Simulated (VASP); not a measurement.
# CoO (R-3m) in VASP: further runs, part 2 of 2

VASP 6.6.1.

### 4 Phonons, PBE+U, collinear spin, ferromagnetic start

INCAR

```
SYSTEM = CoO
PREC = Accurate ; ENCUT = 600
EDIFF = 1E-8 ; ISMEAR = 0
SIGMA = 0.02 ; LREAL = .False.
LASPH = .True. ; NELM = 200
ALGO = Normal ; ISIF = 2
LWAVE = .False. ; LCHARG = .True.
ISPIN = 2 ; MAGMOM = 2.88 0.24
LORBIT = 11 ; LMAXMIX = 4
LDAU = .True. ; LDAUTYPE = 2
LDAUL = 2 -1 ; LDAUU = 3.32 0
LDAUJ = 0 0 ; LDAUPRINT = 1
GGA = PE ; NBANDS = 18
IBRION = 6 ; NFREE = 2
POTIM = 0.015 ; NSW = 1
GGA_COMPAT = .False.
```

KPOINTS

```
regular mesh
0
Gamma
  3 3 3
  0 0 0
```

POSCAR

```
CoO
1.0
    1.5369143799      0.8873379309      2.4734269504
   -1.5369143799      0.8873379309      2.4734269504
    0.0000000000     -1.7746758619      2.4734269504
Co O
1 1
Direct
    0.0000000000      0.0000000000      0.0000000000
    0.5000000000      0.5000000000      0.5000000000
```

Potentials or basis: VASP PAW PBE potentials, release 64 (Co, O).

Run with:

```
> cat potpaw_PBE.64/Co/POTCAR potpaw_PBE.64/O/POTCAR > POTCAR
> mpirun -np 1 vasp_std > vasp.out
```

OUTCAR:

```text
SYSTEM = CoO
   PREC = Accurate
   ENCUT = 600
   EDIFF = 1E-8
   ISMEAR = 0
   LREAL = .False.
   LASPH = .True.
   NELM = 200
   ISIF = 2
   ISPIN = 2
   LORBIT = 11
   GGA = PE
   IBRION = 6
   NFREE = 2
   POTIM = 0.015
   NSW = 1

 ion  position               nearest neighbor table
   1  0.000  0.000  0.000-   2 2.16   2 2.16   2 2.16   2 2.16   2 2.16   2 2.16
   2  0.500  0.500  0.500-   1 2.16   1 2.16   1 2.16   1 2.16   1 2.16   1 2.16

  LATTYP: Found a trigonal (rhomboedric) cell.
 ALAT       =     3.0442265510
 COS(alpha) =     0.4902286722

  Lattice vectors:

 A1 = (   1.5369143799,   0.8873379309,   2.4734269504)
 A2 = (  -1.5369143799,   0.8873379309,   2.4734269504)
 A3 = (   0.0000000000,  -1.7746758619,   2.4734269504)

Analysis of symmetry for initial positions (statically):
=====================================================================
 Subroutine PRICEL returns:
 Original cell was already a primitive cell.

 Routine SETGRP: Setting up the symmetry group for a
 trigonal (rhombohedral) supercell.

 Subroutine GETGRP returns: Found 12 space group operations
 (whereof 12 operations were pure point group operations)
 out of a pool of 12 trial point group operations.

The static configuration has the point symmetry D_3d.

Analysis of symmetry for dynamics (positions and initial velocities):
=====================================================================
 Subroutine PRICEL returns:
 Original cell was already a primitive cell.

 Routine SETGRP: Setting up the symmetry group for a
 trigonal (rhombohedral) supercell.

 Subroutine GETGRP returns: Found 12 space group operations
 (whereof 12 operations were pure point group operations)
 out of a pool of 12 trial point group operations.

The dynamic configuration has the point symmetry D_3d.

Analysis of structural, dynamic, and magnetic symmetry:
[... 481 lines left out ...]
 Fermi energy:         7.2427750343

 spin component 1

 k-point     1 :       0.0000    0.0000    0.0000
  band No.  band energies     occupation
      1     -12.3001      1.00000
      2       2.2307      1.00000
      3       2.2307      1.00000
      4       2.5060      1.00000
      5       2.5060      1.00000
      6       3.1673      1.00000
[... 102 lines left out ...]
      4       1.2192      1.00000
      5       2.8256      1.00000
      6       3.1142      1.00000
[... 10 lines left out ...]
     17      34.8565      0.00000
     18      36.0151      0.00000
 Fermi energy:         7.2427750343

 spin component 2

 k-point     1 :       0.0000    0.0000    0.0000
  band No.  band energies     occupation
      1     -11.8584      1.00000
      2       4.5951      1.00000
      3       5.0319      1.00000
      4       5.0319      1.00000
      5       5.1509      1.00000
      6       6.2950      1.00000
[... 144 lines left out ...]
  FREE ENERGIE OF THE ION-ELECTRON SYSTEM (eV)
  ---------------------------------------------------
  free  energy   TOTEN  =       -11.3758863216 eV

  energy  without entropy=      -11.3748866322  energy(sigma->0) =      -11.37538648

 INTERNAL STRAIN TENSORS FROM DISPLACED ATOMS
 ============================================

 INTERNAL STRAIN TENSOR FOR ION    1 for displacements in x,y,z  (eV/Angst):
          X           Y           Z          XY          YZ          ZX
  --------------------------------------------------------------------------------
  x     0.00000     0.00000     0.00000     0.00000     0.00000     0.00000
  y     0.00000     0.00000     0.00000     0.00000     0.00000     0.00000
  z     0.00000     0.00000     0.00000     0.00000     0.00000     0.00000

 INTERNAL STRAIN TENSOR FOR ION    2 for displacements in x,y,z  (eV/Angst):
          X           Y           Z          XY          YZ          ZX
  --------------------------------------------------------------------------------
  x     0.00000     0.00000     0.00000     0.00000     0.00000     0.00000
  y     0.00000     0.00000     0.00000     0.00000     0.00000     0.00000
  z     0.00000     0.00000     0.00000     0.00000     0.00000     0.00000

 Eigenvectors and eigenvalues of the dynamical matrix
 ----------------------------------------------------

   1 f  =    7.384522 THz    46.398321 2PiTHz  246.321144 cm-1    30.539916 meV
             X         Y         Z           dx          dy          dz
      0.000000  0.000000  0.000000    -0.000000    0.000000   -0.463071
      0.000000 -0.000000  3.710140     0.000000   -0.000000    0.886321
[... 21 lines left out ...]
   6 f/i=    0.008201 THz     0.051527 2PiTHz    0.273546 cm-1     0.033915 meV
             X         Y         Z           dx          dy          dz
      0.000000  0.000000  0.000000    -0.000000   -0.000000    0.886321
      0.000000 -0.000000  3.710140    -0.000000   -0.000000    0.463071

 ELASTIC MODULI CONTR FROM IONIC RELAXATION (kBar)
 Direction    XX          YY          ZZ          XY          YZ          ZX
 --------------------------------------------------------------------------------
 XX           0.0000      0.0000      0.0000      0.0000      0.0000      0.0000
 YY           0.0000      0.0000      0.0000      0.0000      0.0000      0.0000
 ZZ           0.0000      0.0000      0.0000      0.0000      0.0000      0.0000
 XY           0.0000      0.0000      0.0000      0.0000      0.0000      0.0000
 YZ           0.0000      0.0000      0.0000      0.0000      0.0000      0.0000
 ZX           0.0000      0.0000      0.0000      0.0000      0.0000      0.0000
 --------------------------------------------------------------------------------

 total charge

# of ion       s       p       d       tot
------------------------------------------
    1        0.282   0.332   7.118   7.731
    2        1.544   3.437   0.000   4.981
--------------------------------------------------
tot          1.826   3.769   7.118  12.712

 magnetization (x)

# of ion       s       p       d       tot
------------------------------------------
    1        0.018   0.013   2.689   2.719
    2        0.020   0.238   0.000   0.258
--------------------------------------------------
tot          0.038   0.251   2.689   2.977
```

OSZICAR:

```text
N       E                     dE             d eps       ncg     rms          rms(c)
DAV:   1     0.906754588151E+02    0.90675E+02   -0.70855E+03   448   0.103E+03
DAV:   2    -0.691758260847E+01   -0.97593E+02   -0.81480E+02   456   0.232E+02
[... 154 lines left out ...]
DAV:   4    -0.113758815771E+02    0.30593E-04   -0.15692E-04   502   0.106E-01    0.380E-02
DAV:   5    -0.113758866938E+02   -0.51167E-05   -0.29121E-05   492   0.356E-02    0.160E-02
DAV:   6    -0.113758859954E+02    0.69841E-06   -0.18306E-06   554   0.199E-02    0.886E-03
DAV:   7    -0.113758862777E+02   -0.28229E-06   -0.10902E-06   572   0.147E-02    0.228E-03
DAV:   8    -0.113758863224E+02   -0.44678E-07   -0.18959E-07   516   0.318E-03    0.819E-04
DAV:   9    -0.113758863216E+02    0.74192E-09   -0.35298E-09   276   0.595E-04
   9 F= -.11375886E+02 E0= -.11375386E+02  d E =-.999689E-03  mag=     3.0000
```

stdout:

```text
POSCAR found type information on POSCAR CoO
 POSCAR found :  2 types and       2 ions
 scaLAPACK will be used
 LDA part: xc-table for (Slater+PW92), standard interpolation
 POSCAR, INCAR and KPOINTS ok, starting setup
 FFT: planning ... GRIDC
 FFT: planning ... GRID_SOFT
 FFT: planning ... GRID
 WAVECAR not read
 entering main loop
 Found     4 degrees of freedom:
 Finite differences POTIM= 0.01500 DOF=   4
 bond charge predicted
 Finite differences progress:
 bond charge predicted
 Finite differences progress:
 bond charge predicted
 Finite differences progress:
 bond charge predicted
 Finite differences progress:
 bond charge predicted
 Finite differences progress:
 bond charge predicted
 Finite differences progress:
 bond charge predicted
 Finite differences progress:
 bond charge predicted
 Finite differences progress:
```

It took 1.8 min on 1 thread of AMD EPYC (Zen 3), shared host; peak memory 0.13 GiB.

Results:

```
Net moment                                              : 3.00 μB per cell
Site moments                                            : Co +2.72; O +0.26 μB
Valence electrons inside the program's atomic spheres   : Co 7.73; O 4.98
Highest phonon frequency at Γ, LO-TO splitting left out : 246 cm⁻¹
```

Phonon frequencies in cm⁻¹ (negative: imaginary):
| q point | frequencies |
| --- | --- |
| (0.000, 0.000, 0.000) | 0 0 0 157 157 246 |

Eigenvalues of the final occupation matrices:
```tsv
site	spin	trace	eigenvalues
site 1 d	1	4.92	0.97 0.97 0.97 1.01 1.01
site 1 d	2	2.23	0.12 0.12 0.52 0.52 0.96
```

Caveat: the k points lie up to 0.84 Å⁻¹ apart, too coarse for converged energies, forces and pressures; the cell stands under pressure or tension, which shifts response properties; a cell with one magnetic atom can't hold antiferromagnetic order, which such compounds often take. The state reached can hang on the start; a lower one may exist.

### 5 Overview

```tsv
task	potentials or basis	cell	k mesh	cutoff (eV)	smearing	gap on the mesh (eV)	pressure (GPa)	moment (μB)
single point	VASP PAW PBE potentials, release 64 (Co, O)	a = 3.044 Å, angles 60.6°, 2 atoms	12 × 12 × 12	520	gaussian 0.01 eV	none	-7.5	3.00
single point	VASP PAW PBE potentials, release 64 (Co_sv, O)	a = 3.024 Å, angles 60.6°, 2 atoms	12 × 12 × 12	700	gaussian 0.02 eV	none	-3.5	3.00
phonons	VASP PAW PBE potentials, release 64 (Co, O)	a = 3.044 Å, angles 60.6°, 2 atoms	3 × 3 × 3	600	gaussian 0.02 eV	-	-	3.00
```

Alike in all rows: level PBE+U; spin collinear, ferromagnetic start; Co d U = 3.32 eV.

Caveats: some runs use coarse meshes; a cell with one magnetic atom can't hold antiferromagnetic order, which such compounds often take; the cell stands under tension (at least some runs); the cell stands under pressure or tension, which shifts response properties (at least some runs).

Total energies depend on the potentials used, so only differences within one code and one set of settings carry meaning.
